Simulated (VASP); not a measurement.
# Al3Co2Ru (P-3m1) in VASP: a series of runs, part 2 of 2

VASP 6.6.1. Earlier steps stand in the parts before.

## Step 5: Relaxation of cell and atoms, PBE

This run uses another cell than the first one, of 12.31 Å³/atom.

File INCAR:

```
SYSTEM = Al3Co2Ru
PREC = Accurate ; ENCUT = 600
EDIFF = 1E-6 ; ISMEAR = 0
SIGMA = 0.1 ; LREAL = .False.
LASPH = .True. ; NELM = 60
ALGO = Fast ; ISIF = 3
LWAVE = .False. ; LCHARG = .False.
GGA = PE ; IBRION = 2
NSW = 100 ; EDIFFG = -0.01
```

File KPOINTS:

```
regular mesh
0
Gamma
  12 12 8
  0 0 0
```

File POSCAR:

```
Al3Co2Ru
1.0
    4.1066315343      0.0000000000      0.0000000000
   -2.0533157671      3.5564472327      0.0000000000
    0.0000000000      0.0000000000      5.0562835964
Al Co Ru
3 2 1
Direct
    0.3333333333      0.6666666667      0.3255764201
    0.6666666667      0.3333333333      0.6744235799
    0.0000000000      0.0000000000      0.0000000000
    0.3333333333      0.6666666667      0.8369288681
    0.6666666667      0.3333333333      0.1630711319
    0.0000000000      0.0000000000      0.5000000000
```

Potentials or basis: VASP PAW PBE potentials, release 64 (Al, Co, Ru_pv).

Launch:

```bash
cat potpaw_PBE.64/Al/POTCAR potpaw_PBE.64/Co/POTCAR potpaw_PBE.64/Ru_pv/POTCAR > POTCAR
mpirun -np 1 vasp_std > vasp.out
```

OUTCAR:

```text
SYSTEM = Al3Co2Ru
   PREC = Accurate
   ENCUT = 600
   EDIFF = 1E-6
   ISMEAR = 0
   LREAL = .False.
   LASPH = .True.
   NELM = 60
   ISIF = 3
   GGA = PE
   IBRION = 2
   NSW = 100
   EDIFFG = -0.01

 ion  position               nearest neighbor table
   1  0.333  0.667  0.326-   4 2.47   5 2.51   5 2.51   5 2.51   6 2.53   6 2.53   6 2.53   4 2.59
                             3 2.89   3 2.89   3 2.89   2 2.96   2 2.96   2 2.96
   2  0.667  0.333  0.674-   5 2.47   4 2.51   4 2.51   4 2.51   6 2.53   6 2.53   6 2.53   5 2.59
                             3 2.89   3 2.89   3 2.89   1 2.96   1 2.96   1 2.96
   3  0.000  0.000  0.000-   4 2.51   5 2.51   4 2.51   5 2.51   5 2.51   4 2.51   6 2.53   6 2.53
                             1 2.89   2 2.89   1 2.89   2 2.89   1 2.89   2 2.89
   4  0.333  0.667  0.837-   1 2.47   2 2.51   2 2.51   2 2.51   3 2.51   3 2.51   3 2.51   1 2.59
                             5 2.89   5 2.89   5 2.89   6 2.92   6 2.92   6 2.92
   5  0.667  0.333  0.163-   2 2.47   1 2.51   1 2.51   1 2.51   3 2.51   3 2.51   3 2.51   2 2.59
                             4 2.89   4 2.89   4 2.89   6 2.92   6 2.92   6 2.92
   6  0.000  0.000  0.500-   3 2.53   3 2.53   1 2.53   2 2.53   1 2.53   2 2.53   2 2.53   1 2.53
                             5 2.92   4 2.92   5 2.92   4 2.92   5 2.92   4 2.92

  LATTYP: Found a hexagonal cell.
 ALAT       =     4.1066315343
 C/A-ratio  =     1.2312484220

  Lattice vectors:

 A1 = (   4.1066315343,   0.0000000000,   0.0000000000)
 A2 = (  -2.0533157671,   3.5564472327,   0.0000000000)
 A3 = (   0.0000000000,   0.0000000000,   5.0562835964)

Analysis of symmetry for initial positions (statically):
=====================================================================
 Subroutine PRICEL returns:
 Original cell was already a primitive cell.

 Routine SETGRP: Setting up the symmetry group for a
 hexagonal supercell.

 Subroutine GETGRP returns: Found 12 space group operations
 (whereof 12 operations were pure point group operations)
 out of a pool of 24 trial point group operations.

The static configuration has the point symmetry D_3d.

Analysis of symmetry for dynamics (positions and initial velocities):
=====================================================================
 Subroutine PRICEL returns:
 Original cell was already a primitive cell.

 Routine SETGRP: Setting up the symmetry group for a
 hexagonal supercell.

 Subroutine GETGRP returns: Found 12 space group operations
 (whereof 12 operations were pure point group operations)
 out of a pool of 24 trial point group operations.

The dynamic configuration has the point symmetry D_3d.

 Subroutine INISYM returns: Found 12 space group operations
 (whereof 12 operations are pure point group operations),
 and found     1 'primitive' translations

----------------------------------------------------------------------------------------

                                     Primitive cell

  volume of cell :      73.8471

  direct lattice vectors                    reciprocal lattice vectors
     4.106631534  0.000000000  0.000000000     0.243508577  0.140589742  0.000000000
    -2.053315767  3.556447233  0.000000000     0.000000000  0.281179485  0.000000000
     0.000000000  0.000000000  5.056283596     0.000000000  0.000000000  0.197773717

  length of vectors
     4.106631534  4.106631534  5.056283596     0.281179485  0.281179485  0.197773717

[... 72 lines left out ...]
   total plane-waves  NPLWV =  51840
   dimension x,y,z NGX =    36 NGY =   36 NGZ =   40
   dimension x,y,z NGXF=    72 NGYF=   72 NGZF=   80
   ions per type =               3   2   1
   NGX,Y,Z   is equivalent  to a cutoff of  14.57, 14.57, 13.15 a.u.
   NGXF,Y,Z  is equivalent  to a cutoff of  29.15, 29.15, 26.30 a.u.
 SYSTEM =  Al3Co2Ru
   PREC   = accura    normal or accurate (medium, high low for compatibility)
   ISTART =      0    job   : 0-new  1-cont  2-samecut
   ICHARG =      2    charge: 1-file 2-atom 10-const
   ISPIN  =      1    spin polarized calculation?
   LNONCOLLINEAR =      F non collinear calculations
   LSORBIT =      F    spin-orbit coupling
   LASPH  =      T    aspherical Exc in radial PAW
   ENCUT  =  600.0 eV  44.10 Ry    6.64 a.u.   8.20  8.20 10.10*2*pi/ulx,y,z
   NELM   =     60;   NELMIN=  2; NELMDL= -5     # of ELM steps
   EDIFF  = 0.1E-05   stopping-criterion for ELM
   LREAL  =      F    real-space projection
   EDIFFG = -.1E-01   stopping-criterion for IOM
   NSW    =    100    number of steps for IOM
   IBRION =      2    ionic relax: 0-MD 1-quasi-New 2-CG
   NFREE  =      1    steps in history (QN), initial steepest desc. (CG)
   ISIF   =      3    stress and relaxation
   ISYM   =      2    0-nonsym 1-usesym 2-fastsym
   POTIM  = 0.5000    time-step for ionic-motion
   TEBEG  =    0.0;   TEEND  =   0.0 temperature during run
   PSTRESS=    0.0 pullay stress
   NELECT =      41.0000    total number of electrons
   NUPDOWN=      -1.0000    fix difference up-down
   EMIN   =  10.00;   EMAX   =-10.00  energy-range for DOS
   EFERMI =   0.00;   METHOD = LEGACY
   ISMEAR =     0;   SIGMA  =   0.10  broadening in eV -4-tet -1-fermi 0-gaus
   EFERMI_NEDOS =   21; number of points for ismear=-14 and -15
   IALGO  =     68    algorithm
   IMIX   =      4    mixing-type and parameters
     AMIX     =   0.40;   BMIX     =  1.00
     AMIX_MAG =   1.60;   BMIX_MAG =  1.00
  volume/ion in A,a.u.               =      12.31        83.06
  Fermi-wavevector in a.u.,A,eV,Ry     =   1.345524  2.542673 24.632479  1.810436
  Thomas-Fermi vector in A             =   2.473430
   LORBIT       =      0    0 simple, 1 ext, 2 COOP (PROOUT), +10 PAW based schemes
   GGA     = PE    functional components
   LHFCALC =     F    Hartree Fock is set to
   AEXX    =    0.0000 exact exchange contribution
   IVDW    =     0    specifies the selected vdW correction
   LEPSILON=     F    determine dielectric tensor
   LRPA    =     F    only Hartree local field effects (RPA)
 conjugate gradient relaxation of ions
 non-spin polarized calculation
 RMM-DIIS sequential band-by-band and
 Gauss-broadening in eV      SIGMA  =   0.10
  energy-cutoff  :      600.00
  volume of cell :       73.85
 maximum number of plane-waves:      2486
 NGX is ok and might be reduce to    36
   NGX = 17   NGY = 17   NGZ = 21

--------------------------------------- Ionic step        1  -------------------------------------------

 number of electron      41.0000008 magnetization

 Free energy of the ion-electron system (eV)
  ---------------------------------------------------
  ext. energy  EPLUGINS =         0.00000000
  ---------------------------------------------------
  free energy    TOTEN  =       -38.33387342 eV

  energy without entropy =      -38.32531894  energy(sigma->0) =      -38.32959618

------------------------ aborting loop because EDIFF is reached ----------------------------------------

  FORCE on cell =-STRESS in cart. coord.  units (eV):
  Direction    XX          YY          ZZ          XY          YZ          ZX
  --------------------------------------------------------------------------------------
  -------------------------------------------------------------------------------------
  Total        0.0289845      0.0289845     -0.3112189      0.0000000      0.0000000     -0.0000000
  in kB        0.6288449      0.6288449     -6.7521648      0.0000000      0.0000000     -0.0000000
  external PRESSURE =      -1.8314917 kB  Pullay stress =       0.0000000 kB
[... 267 lines left out ...]
--------------------------------------- Ionic step        8  -------------------------------------------

 number of electron      41.0000005 magnetization

 Free energy of the ion-electron system (eV)
  ---------------------------------------------------
  ext. energy  EPLUGINS =         0.00000000
  ---------------------------------------------------
  free energy    TOTEN  =       -38.33423776 eV

  energy without entropy =      -38.32565811  energy(sigma->0) =      -38.32994793

 E-fermi :  10.3260     XC(G=0): -12.3192

 val. band max:       10.3171968342   @ k =   0.3333   0.0833   0.2500
 cond. band min:      10.3358473448   @ k =   0.0000   0.2500   0.3750
 fundamental gap:      0.0186505106
 Fermi energy:        10.3260331339

 k-point     1 :       0.0000    0.0000    0.0000
  band No.  band energies     occupation
      1     -31.6548      2.00000
      2     -31.6381      2.00000
      3     -31.6381      2.00000
      4      -0.0119      2.00000
      5       4.5540      2.00000
      6       5.2331      2.00000
[... 637 lines left out ...]
     23      12.3597      0.00000
     24      14.1927      0.00000

 [... further k-points ...]

------------------------ aborting loop because EDIFF is reached ----------------------------------------

  FORCE on cell =-STRESS in cart. coord.  units (eV):
  Direction    XX          YY          ZZ          XY          YZ          ZX
  --------------------------------------------------------------------------------------
  -------------------------------------------------------------------------------------
  Total       -0.0474669     -0.0474669      0.0139386     -0.0000000      0.0000000     -0.0000000
  in kB       -1.0302843     -1.0302843      0.3025425     -0.0000000      0.0000000     -0.0000000
  external PRESSURE =      -0.5860087 kB  Pullay stress =       0.0000000 kB
[... 21 lines left out ...]
  FREE ENERGIE OF THE ION-ELECTRON SYSTEM (eV)
  ---------------------------------------------------
  free  energy   TOTEN  =       -38.3342377625 eV

  energy  without entropy=      -38.3256581067  energy(sigma->0) =      -38.32994793

 reached required accuracy - stopping structural energy minimisation
```

Run time: 14 min. Hardware: 1 thread of Intel Xeon Platinum 8559C (Emerald Rapids), shared host; peak memory 0.46 GiB.

What came out:

- Free energy: -38.3342 eV
- Relaxed volume: 12.30 Å³/atom
- Relaxed cell: a = 4.111 Å, b = 4.111 Å, c = 5.044 Å, α = 90.00°, β = 90.00°, γ = 120.00°
- Space group after relaxing (to 0.1 Å): P-3m1 (No. 164)
- Energy gained by relaxing: 0.1 meV/atom
- Ionic steps: 8
- Pressure after relaxing: -0.1 GPa
- Largest force after relaxing: 0.009 eV/Å
- Band gap on the k mesh: zero (an odd number of electrons rules out a gap without spin polarisation)

Forces on the atoms (eV/Å):
```
Al   0.000  0.000  0.001
Al   0.000  0.000 -0.001
Al   0.000  0.000  0.000
Co   0.000  0.000 -0.009
Co   0.000  0.000  0.009
Ru   0.000  0.000  0.000
```

The path:
```tsv
step	energy change (eV)	largest force (eV/Å)	pressure (GPa)	volume (Å³)
1	0.0000	0.0141	-0.18	73.85
2	-0.0003	0.0129	0.16	73.70
3	-0.0003	0.0130	0.21	73.72
4	-0.0003	0.0130	0.21	73.73
5	-0.0003	0.0086	-0.08	73.84
6	-0.0004	0.0121	0.01	73.78
7	-0.0004	0.0101	0.06	73.79
8	-0.0004	0.0090	-0.06	73.81
```

Final structure:
```yaml
crystal:
  lattice:
    - [4.11056, 0.00000, 0.00000]
    - [-2.05528, 3.55985, 0.00000]
    - [0.00000, 0.00000, 5.04443]
  atoms:
    - { symbol: Al, position: [0.33333, 0.66667, 0.32541] }
    - { symbol: Al, position: [0.66667, 0.33333, 0.67459] }
    - { symbol: Al, position: [0.00000, 0.00000, 0.00000] }
    - { symbol: Co, position: [0.33333, 0.66667, 0.83674] }
    - { symbol: Co, position: [0.66667, 0.33333, 0.16326] }
    - { symbol: Ru, position: [0.00000, 0.00000, 0.50000] }
```

Caveat: the run has no spin polarisation. Spin polarisation is off, so any magnetic state and its effect on volume and gap are missing.

## Step 6: Overview

| task | cell | cutoff (eV) | gap on the mesh (eV) | pressure (GPa) | largest force (eV/Å) |
| --- | --- | --- | --- | --- | --- |
| single point | a = 4.244, b = 4.244, c = 5.205 Å, angles 90.0, 90.0, 120.0°, 6 atoms | 520 | none | -14.4 | - |
| relaxation of shape and atoms at fixed volume | relaxed from a = 4.068, b = 4.068, c = 4.995 Å, angles 90.0, 90.0, 120.0°, 6 atoms | 600 | none | 5.9 | 0.01 |
| relaxation of cell and atoms | relaxed from a = 4.107, b = 4.107, c = 5.056 Å, angles 90.0, 90.0, 120.0°, 6 atoms | 600 | none | -0.1 | 0.01 |

Alike in all rows: level PBE; potentials or basis VASP PAW PBE potentials, release 64 (Al, Co, Ru_pv); no spin polarisation; k mesh 12 × 12 × 8; smearing gaussian 0.1 eV.

Caveats: the run has no spin polarisation; the cell stands under tension (at least some runs).

Absolute energies hang on the potentials; compare differences alone.
